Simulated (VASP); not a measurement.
Crystal: Mg3SnO4.

```xyz
8
Lattice="4.2170 0.0000 0.0000 0.0000 4.2170 0.0000 0.0000 0.0000 7.8669" Properties=species:S:1:pos:R:3 pbc="T T T"
Mg    0.0000    0.0000    3.9334
Mg    2.1085    2.1085    6.7453
Mg    2.1085    2.1085    1.1216
Sn    0.0000    0.0000    0.0000
O     2.1085    0.0000    5.3745
O     0.0000    2.1085    5.3745
O     2.1085    0.0000    2.4923
O     0.0000    2.1085    2.4923
```

The cell was generated, and may not be a known phase.

- Program: VASP 6.6.1
- Task: relaxation of cell and atoms
- Functional: PBE
- Potentials or basis: VASP PAW PBE potentials, release 64 (Mg, Sn_d, O)
- Cutoff: 600 eV
- k mesh: 3 × 3 × 2
- Occupations: gaussian, width 0.15 eV
- Spin: no spin polarisation

At the start: pressure -14.1 GPa; volume 17.49 Å³/atom.

Question: How do energy, volume and symmetry change on relaxing?

Answer: Over 17 steps the energy falls by 1327.6 meV/atom and the volume is 12.60 Å³/atom (-27.9 %); space group P4/mmm (No. 123, to 0.1 Å) before and after.

The path:
```
step  energy change (eV)  largest force (eV/Å)  pressure (GPa)  volume (Å³)
   1              0.0000                7.7254          -14.08       139.90
   2             -6.7511                3.9132           -7.90       110.97
   3             -7.6072                0.8322           19.04        92.00
   4             -7.9345                2.1391            5.80        98.54
   5             -7.9388                1.9008            7.90        97.30
   6             -9.4481                1.8515            0.55       102.42
   7             -7.3745                3.8294          -12.03       115.43
   8            -10.0612                1.4847           -5.33       106.45
   9            -10.1513                1.0139           -7.44       108.27
  10            -10.0834                2.0199           -1.40       100.96
  11            -10.3886                0.5900           -4.81       104.69
  12            -10.5178                0.1833            4.80        97.83
  13            -10.5782                0.3266            0.94       100.23
  14            -10.6029                0.1894            0.09       101.07
  15            -10.6125                0.1137           -0.81       102.05
  16            -10.6205                0.0815            0.03       101.09
  17            -10.6209                0.0722            0.28       100.82
```

Final structure:
```
Mg Sn O
1.0
     3.94204    0.00000    0.00000
     0.00000    3.94204    0.00000
     0.00000    0.00000    6.48777
Mg Sn O
3 1 4
Direct
  0.00000 0.00000 0.50000
  0.50000 0.50000 0.72893
  0.50000 0.50000 0.27107
  0.00000 0.00000 0.00000
  0.50000 0.00000 0.72001
  0.00000 0.50000 0.72001
  0.50000 0.00000 0.27999
  0.00000 0.50000 0.27999
```

Caveat: the k points lie up to 0.53 Å⁻¹ apart in the final cell; the volume moved by over 15 % at a fixed basis, so the end points are rough; the relaxation stopped at a loose force limit of 0.08 eV/Å, so its end isn't a converged minimum.

Run time: the PBE cell relaxation behind this (8 atoms in its input) needed 8.5 min (wall time) on one MPI rank of Intel Xeon 8481C. Command: `mpirun -np 1 vasp_std > vasp.out`. The host was shared with other jobs, which can slow a run.
